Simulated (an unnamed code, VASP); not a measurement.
**Rh in VASP and in the unnamed code**

The input POSCAR:

```
Rh
1.0
    0.0000000000      1.8730267500      1.9585965000
    1.8730267500      0.0000000000      1.9585965000
    1.8730267500      1.8730267500      0.0000000000
Rh
1
Direct
    0.0000000000      0.0000000000      0.0000000000
```

File INCAR.step1:

```
PREC = Accurate
ENCUT = 680
ISMEAR = 0
SIGMA = 0.15
LREAL = False
LASPH = True
NELM = 120
NBANDS = 14
GGA = PE
ALGO = Normal
EDIFF = 1E-5
LWAVE = True
LCHARG = False
GGA_COMPAT = False
```

The input INCAR.step2:

```
PREC = Accurate
ENCUT = 680
EDIFF = 1E-6
ISMEAR = 0
SIGMA = 0.15
LREAL = False
LASPH = True
NELM = 120
ALGO = Normal
ISIF = 2
LWAVE = False
LCHARG = True
METAGGA = R2SCAN
LMIXTAU = True
LELF = True
LVHAR = True
NBANDS = 14
ISTART = 1
GGA_COMPAT = False
```

File KPOINTS:

```
regular mesh
0
Gamma
  8 8 8
```

Input for the unnamed code:

```yaml
crystal:
  lattice:
    - [0.0, 1.87302675, 1.9585965]
    - [1.87302675, 0.0, 1.9585965]
    - [1.87302675, 1.87302675, 0.0]
  atoms:
    - { symbol: Rh, position: [0.0, 0.0, 0.0] }
basis:
  ecutwfc: 500
kpoints:
  mp_grid: { grid: [8, 8, 8] }
hamiltonian:
  xc: r2scan
scf:
  occupations: { method: gaussian, width: 0.15 }
output:
  forces: true
  stress: true
  eigenvalues: true
```

Change from the starting cell: strain -0.015 along x and y, +0.030 along z, atoms carried along.

Alike in both runs: task single point; functional r2SCAN; k mesh 8 × 8 × 8; occupations gaussian, width 0.15 eV; no spin polarisation.

|  | VASP | unnamed code |
| --- | --- | --- |
| version | VASP 6.6.1 | unnamed code |
| potentials or method | VASP PAW PBE potentials, release 64 (Rh_sv_GW) | scalar-relativistic, plane waves, PAW |
| plane-wave cutoff (eV) | 680 | 500 |
| valence electrons in the cell | 17 | 17 |

The unnamed code gave:

```
gap on the k mesh at the Fermi level (eV)                     : none
pressure (GPa)                                                : 0.7
traceless stress, the component that is largest in VASP (GPa) : -7.12
```

Q: What did VASP give for the same quantities?

A: gap on the k mesh at the Fermi level (eV): none; pressure (GPa): 0.7; traceless stress, the component that is largest in VASP (GPa): -7.13.

VASP's potentials were made for PBE, not for r2SCAN. A gap of «none» marks a metal or a gap that the smearing closes. The functional is the same, so the differences come from potentials, cutoffs and numerics.

Time and hardware:

- unnamed code: 3 s of wall time on 1 thread of an AMD EPYC (Zen 3), started by `dft run input.yaml --threads 1 --pin off --max-ram 2560MiB --backend cpu --events-out ev --progress --plain --runs-dir out`.

Each time is that of a single run on a host shared with other jobs, which can slow it. A run may also have computed things that aren't shown. The unnamed code was a development build. These times show the scale of the cost.
